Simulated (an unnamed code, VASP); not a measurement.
# S: VASP beside the unnamed code

The input INCAR:

```
PREC = Accurate
ENCUT = 500
EDIFF = 1E-6
ISMEAR = 0
SIGMA = 0.1
LREAL = False
LASPH = True
NELM = 120
ALGO = Normal
ISIF = 2
LWAVE = False
LCHARG = False
GGA = PE
NBANDS = 13
GGA_COMPAT = False
```

File KPOINTS:

```
regular mesh
0
Gamma
  6 6 6
```

File POSCAR:

```
S
1.0
   -2.9648654711      2.9648654711      1.6173888443
    2.9648654711     -2.9648654711      1.6173888443
    2.9648654711      2.9648654711     -1.6173888443
S
2
Direct
    0.0000000000      0.0000000000      0.0000000000
    0.7500000000      0.2500000000      0.5000000000
```

Input for the unnamed code:

```yaml
crystal:
  lattice:
    - [-2.9648654711, 2.9648654711, 1.6173888443]
    - [2.9648654711, -2.9648654711, 1.6173888443]
    - [2.9648654711, 2.9648654711, -1.6173888443]
  atoms:
    - { symbol: S, position: [0.0, 0.0, 0.0] }
    - { symbol: S, position: [0.75, 0.25, 0.5] }
basis:
  ecutwfc: 420
kpoints:
  mp_grid: { grid: [6, 6, 6] }
hamiltonian:
  xc: pbe
scf:
  occupations: { method: gaussian, width: 0.1 }
  lower_state_search: "off"
output:
  forces: true
  stress: true
  eigenvalues: true
```

Alike in both runs: task single point; functional PBE; k mesh 6 × 6 × 6; occupations gaussian, width 0.1 eV; no spin polarisation.

|  | VASP | unnamed code |
| --- | --- | --- |
| version | VASP 6.6.1 | unnamed code |
| potentials or method | VASP PAW PBE potentials, release 64 (S) | scalar-relativistic, plane waves, PAW |
| plane-wave cutoff (eV) | 500 | 420 |
| valence electrons in the cell | 12 | 12 |

```tsv
	VASP	unnamed code	unnamed code less VASP
gap on the k mesh at the Fermi level (eV)	none	none	-
pressure (GPa)	-12.8	-12.7	+0.04
traceless stress, the component that is largest in VASP (GPa)	2.57	2.56	-0.007
```

A gap of «none» marks a metal or a gap that the smearing closes.

The k mesh is coarse, so the values compare programs but aren't converged.

Cost of the runs:

|  | VASP | unnamed code |
| --- | --- | --- |
| wall time | not given | 0.27 s |
| run on | 1 core | 4 threads |
| processor | Intel Xeon 8259CL | not recorded |
| launch command | `mpirun -np 1 vasp_std > vasp.out` | `dft run input.yaml --threads 4 --pin off --max-ram 8192MiB --backend cpu --events-out ev --progress --plain --runs-dir out` |

Each time is that of a single run on a shared host, so it is rough. A run may also have computed things that aren't shown. The unnamed code was a development build. These times show the scale of the cost.
